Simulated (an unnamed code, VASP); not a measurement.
## Two plane-wave programs on Pd

The input INCAR:

```
ALGO = Normal
EDIFF = 1E-6
ENCUT = 520
GGA = CA
ISIF = 2
ISMEAR = 1
ISPIN = 2
LASPH = T
LCHARG = F
LMAXMIX = 4
LORBIT = 11
LREAL = F
LWAVE = F
MAGMOM = 0.5
NBANDS = 15
NELM = 150
PREC = Accurate
SIGMA = 1.0
```

Contents of KPOINTS:

```
k-points
0
Gamma
  14 14 14
```

Contents of POSCAR:

```
Pd
1.0
    0.0000000000      1.9202771092      1.9202771092
    1.9202771092      0.0000000000      1.9202771092
    1.9202771092      1.9202771092      0.0000000000
Pd
1
Direct
    0.0000000000      0.0000000000      0.0000000000
```

Input for the unnamed code:

```yaml
crystal:
  lattice:
    - [0.0, 1.9202771092, 1.9202771092]
    - [1.9202771092, 0.0, 1.9202771092]
    - [1.9202771092, 1.9202771092, 0.0]
  atoms:
    - { symbol: Pd, position: [0.0, 0.0, 0.0], spin: 0.5 }
hamiltonian:
  xc: lda
  pseudopotentials:
    kind: paw
    paw:
      Pd: "pseudopotentials/Pd.paw"
basis:
  ecutwfc: 420
  fft_grid_basis: typed
kpoints:
  mp_grid: { grid: [14, 14, 14], shift: [0, 0, 0] }
magnetization:
  spin_polarized: true
scf:
  occupations: { method: cold, width: 1.0 }
  lower_state_search: "off"
output:
  stress: true
```

Alike in both runs: task single point; functional LDA; k mesh 14 × 14 × 14; collinear spin.

```csv
,VASP,unnamed code
version,VASP 6.6.1,unnamed code
potentials or method,"VASP PAW LDA potentials, release 64 (Pd), cutoff 520 eV","plane waves (420 eV) with PAW, scalar-relativistic"
occupations,"methfessel-paxton of order 1, width 1 eV","cold, width 1 eV"
valence electrons in the cell,10,18
```

|  | VASP | unnamed code | unnamed code less VASP |
| --- | --- | --- | --- |
| pressure (GPa) | 0.0 | -2.3 | -2.38 |
| net moment per atom (μB) | 0.00 | 0.00 | 0.000 |

LDA's correlation is that of Perdew and Zunger in VASP and of Perdew and Wang (1992) in the unnamed code. VASP's potentials hold 10 valence electrons a cell and the unnamed code's 18, so a difference there can come from the potentials and not from the codes. The unnamed code's warnings: seeded moment not kept, stability check not made.

How long it took:

- unnamed code: 2.6 s of wall time on 2 threads of an Arm Neoverse V1, started by `dft run input.yaml --threads 2 --pin off --max-ram 5120MiB --backend cpu --events-out ev --progress --plain --runs-dir out`.

Each time is that of a single run on a shared host, so it is rough. A run may also have computed things that aren't shown. The unnamed code was a development build. These times show the scale of the cost.
